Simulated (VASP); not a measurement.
Set up this calculation in VASP 6.6.1, as the native input.

```yaml
Task: relaxation of cell and atoms
Functional: PBE
Potentials_or_basis: VASP PAW PBE potentials, release 64 (Ta_pv, Si, B)
Cutoff: 600 eV
k_mesh: 5 × 5 × 2
Occupations: gaussian, width 0.2 eV
Spin: no spin polarisation
Dipole_correction: no
Further_INCAR_settings: ALGO = Normal; EDIFF = 1e-06; IBRION = 2; EDIFFG = -0.08; NSW = 36; ISIF = 3
```

The structure of TaSi5B2 lies in POSCAR:

```
TaSi5B2
1.0
    4.0393899900      0.0000000000      0.0000000000
   -2.0196949900      3.4982143400      0.0000000000
    0.0000000000      0.0000000000      7.8154659200
Ta Si B
1 5 2
Direct
    0.0000000000      0.0000000000      0.5000000000
    0.3333333300      0.6666666700      0.0386824800
    0.6666666700      0.3333333300      0.9613175200
    0.0000000000      0.0000000000      0.2200422600
    0.0000000000      0.0000000000      0.7799577400
    0.0000000000      0.0000000000      0.0000000000
    0.3333333300      0.6666666700      0.6614261000
    0.6666666700      0.3333333300      0.3385739000
```

The cell was generated, and may not be a known phase.

One way to write it, as run:

INCAR

```
  ALGO = Normal
  EDIFF = 1E-6
  EDIFFG = -0.08
  ENCUT = 600
  GGA = PE
  IBRION = 2
  ISIF = 3
  ISMEAR = 0
  LASPH = T
  LCHARG = F
  LREAL = F
  LWAVE = F
  NELM = 80
  NSW = 36
  PREC = Accurate
  SIGMA = 0.2
```

KPOINTS

```
k-points
0
Gamma
  5 5 2
```

Potentials or basis: VASP PAW PBE potentials, release 64 (Ta_pv, Si, B).

Launch:

```bash
$ cat potpaw_PBE.64/Ta_pv/POTCAR potpaw_PBE.64/Si/POTCAR potpaw_PBE.64/B/POTCAR > POTCAR
$ mpirun -np 1 vasp_std > vasp.out
```

Results of the run:

The relaxed volume is 13.44 Å³/atom. The relaxed cell is a = 3.212 Å, b = 3.212 Å, c = 12.032 Å, α = 90.00°, β = 90.00°, γ = 120.00°, the space group after relaxing (to 0.1 Å) is P-3m1 (No. 164) and the energy gained by relaxing is 1994.7 meV/atom. The ionic steps are 25, the pressure after relaxing is 0.1 GPa and the largest force after relaxing is 0.078 eV/Å. The band gap on the k mesh is zero (an odd number of electrons rules out a gap without spin polarisation).

Caveat: the k points lie up to 0.45 Å⁻¹ apart in the final cell, too coarse for converged energies and pressures of a metal; a cell axis changed by over 15 % at a fixed basis, so the end point is rough; spin-orbit coupling is left out, which moves the levels of the heavy elements; an odd number of electrons without spin polarisation forces a metal; a magnetic or distorted state may lie lower; the relaxation stopped at a loose force limit of 0.08 eV/Å, so its end isn't a converged minimum.

Run time: 11 min on 1 thread of Intel(R) Xeon(R) Platinum 8375C CPU @ 2.90GHz (Ice Lake), with other jobs on the host, peak memory 0.28 GiB.
